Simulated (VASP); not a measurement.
## CuI: relaxation of cell and atoms with r2SCAN

The system is CuI.

```
Cu I
1.0
     0.00000    3.03150    3.03150
     3.03150    0.00000    3.03150
     3.03150    3.03150    0.00000
Cu I
1 1
Cartesian
  1.5157 1.5157 1.5157
  0.0000 0.0000 0.0000
```

* Program: VASP 6.6.1
* Task: relaxation of cell and atoms
* Functional: r2SCAN
* Potentials or basis: VASP PAW PBE potentials, release 64 (Cu, I)
* Cutoff: 660 eV
* k mesh: 6 × 6 × 6
* Occupations: gaussian, width 0.01 eV
* Spin: no spin polarisation
* Target pressure: 4 GPa
* Dipole correction: no
* Further INCAR settings: ALGO = Normal; EDIFF = 1e-07; IBRION = 2; EDIFFG = -0.05; NSW = 80; ISIF = 3

| Item | Value |
| --- | --- |
| Relaxed volume | 25.32 Å³/atom |
| Relaxed cell | a = 4.153 Å, b = 4.153 Å, c = 4.153 Å, α = 60.00°, β = 60.00°, γ = 60.00° |
| Space group after relaxing (to 0.1 Å) | F-43m (No. 216) |
| Energy change on relaxing (the run minimises the enthalpy) | +21.3 meV/atom |
| Ionic steps | 3 |
| Pressure after relaxing | 4.0 GPa |
| Band gap on the k mesh | 1.92 eV |

Step by step:
```tsv
step	energy change (eV)	largest force (eV/Å)	pressure (GPa)	volume (Å³)
1	0.0000	0.0000	-0.87	55.72
2	0.0883	0.0000	6.01	49.17
3	0.0426	0.0000	3.99	50.64
```

Final structure:
```yaml
crystal:
  lattice:
    - [0.00000, 2.93637, 2.93637]
    - [2.93637, 0.00000, 2.93637]
    - [2.93637, 2.93637, 0.00000]
  atoms:
    - { symbol: Cu, position: [0.25000, 0.25000, 0.25000] }
    - { symbol: I, position: [0.00000, 0.00000, 0.00000] }
```

Levels at points of the mesh, in eV from the valence-band top:
```tsv
k point	band 5	band 6	band 7	band 8	band 9	band 10	band 11	band 12	band 13
(0.00, 0.00, 0.00)	-2.27	-2.27	0.00	0.00	0.00	1.92	5.12	5.12	5.12
(0.50, 0.00, 0.00)	-2.24	-2.24	-2.20	-0.88	-0.88	2.63	5.66	5.66	7.86
(0.50, 0.50, 0.00)	-2.33	-2.18	-2.17	-1.87	-1.87	2.75	3.10	10.56	10.93
```

Wall time 4.7 min on 1 thread of Intel(R) Xeon(R) Processor (Emerald Rapids) (shared host), peak memory 0.24 GiB.

Caveat: the cell is relaxed towards a set pressure, so the run minimises the enthalpy, not the energy; the PAW data sets were made with another functional, which shifts forces and pressure a little; spin-orbit coupling is left out, which moves the levels of the heavy elements. r2SCAN opens gaps a little over a GGA but as a rule still falls short of measured ones.
